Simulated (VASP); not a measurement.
Write the native input for VASP 6.6.1 that does the following.

| Item | Value |
| --- | --- |
| Task | relaxation of cell and atoms |
| Functional | PBE |
| Potentials or basis | VASP PAW PBE potentials, release 64 (Au) |
| Cutoff | 500 eV |
| k mesh | 20 × 20 × 20 |
| Occupations | gaussian, width 0.1 eV |
| Spin | no spin polarisation |
| Target pressure | 15 GPa |
| Dipole correction | no |
| Further INCAR settings | ALGO = Normal; EDIFF = 1e-07; IBRION = 2; EDIFFG = -0.01; NSW = 50; ISIF = 3 |

The structure of Au lies in POSCAR:

```
Au
1.0
    1.6150000000      1.6150000000      1.6150000000
   -1.6150000000      1.6150000000      1.6150000000
   -1.6150000000     -1.6150000000      1.6150000000
Au
1
Direct
    0.0000000000      0.0000000000      0.0000000000
```

This isn't the form of Au at room conditions, which is fcc.

One way to write it, as run:

INCAR

```
ALGO = Normal
EDIFF = 1E-7
EDIFFG = -0.01
ENCUT = 500
GGA = PE
GGA_COMPAT = False
IBRION = 2
ISIF = 3
ISMEAR = 0
LASPH = True
LCHARG = False
LREAL = False
LWAVE = False
NELM = 120
NELMIN = 4
NSW = 50
PREC = Accurate
PSTRESS = 150.0
SIGMA = 0.1
```

KPOINTS

```
k-points
0
Gamma
  20 20 20
```

Potentials or basis: VASP PAW PBE potentials, release 64 (Au).

Command:

```bash
$ cat potpaw_PBE.64/Au/POTCAR > POTCAR
$ mpirun -np 1 vasp_std > vasp.out
```

It gave:

```yaml
Relaxed_volume: 16.53 Å³/atom
Relaxed_cell: a = 2.780 Å, b = 2.780 Å, c = 2.780 Å, α = 70.53°, β = 109.47°, γ = 70.53°
Space_group_after_relaxing_to_0.1_Å: Im-3m (No. 229)
Energy_change_on_relaxing_the_run_minimises_the_enthalpy: +25.5 meV/atom
Ionic_steps: 3
Pressure_after_relaxing: 14.9 GPa
Band_gap_on_the_k_mesh: zero (an odd number of electrons rules out a gap without spin polarisation)
```

Caveat: the cell is relaxed towards a set pressure, so the run minimises the enthalpy, not the energy; spin-orbit coupling is left out, which moves the levels of the heavy elements.

It took 45 s on 1 thread of Intel Xeon 8481C, with other jobs on the host, peak memory 0.17 GiB.
